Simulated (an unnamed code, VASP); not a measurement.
## N: VASP beside the unnamed code

```
N
1.0
    -4.62582    0.00000    0.00000
    -2.31291   -4.00607    0.00000
    -0.19274    0.33384   14.32250
N
8
Direct
  0.25874 0.40792 0.89507
  0.29954 0.36713 0.40554
  0.26514 0.40152 0.81827
  0.30594 0.36073 0.32875
  0.65327 0.68006 0.16078
  0.61247 0.72086 0.65031
  0.65967 0.67367 0.08398
  0.61887 0.71446 0.57351
```

Alike in both runs: task single point; functional PBEsol; k mesh 6 × 6 × 2; occupations gaussian, width 0.05 eV; no spin polarisation.

|  | VASP | unnamed code |
| --- | --- | --- |
| version | VASP 6.6.1 | unnamed code |
| potentials or method | VASP PAW PBE potentials, release 64 (N) | scalar-relativistic, plane waves, PAW |
| plane-wave cutoff (eV) | 520 | 520 |
| valence electrons in the cell | 40 | 40 |

VASP gave:

```
gap on the k mesh at the Fermi level (eV)                     : 7.36
least direct gap on the mesh (eV)                             : 7.58
pressure (GPa)                                                : 1.5
traceless stress, the component that is largest in VASP (GPa) : 3.26
rms of the force components (eV/Å)                            : 1.089
```

Q: What did the unnamed code give for the same quantities?

A: gap on the k mesh at the Fermi level (eV): 7.41; least direct gap on the mesh (eV): 7.62; pressure (GPa): 0.0; traceless stress, the component that is largest in VASP (GPa): -0.01; rms of the force components (eV/Å): 0.004.

VASP's potentials were made for PBE, not for PBEsol. Atom by atom the forces differ by 1.086 eV/Å (rms over components).

Noted on VASP's run: the standard files for N, O and F lose accuracy on very short bonds.

Run times:

|  | VASP | unnamed code |
| --- | --- | --- |
| wall time | not given | 8.4 s |
| run on | 1 core | 2 threads |
| processor | Intel Xeon Platinum 8259CL (Skylake/Cascade Lake) | Intel Xeon Platinum 8375C (Ice Lake) |
| launch command | `mpirun -np 1 vasp_std > vasp.out` | `dft run input.yaml --threads 2 --pin off --max-ram 4096MiB --backend cpu --events-out ev --progress --plain --runs-dir out` |

Each run was timed once on a shared host, so it is rough. A time includes anything else that the run computed. The unnamed code was a development build.
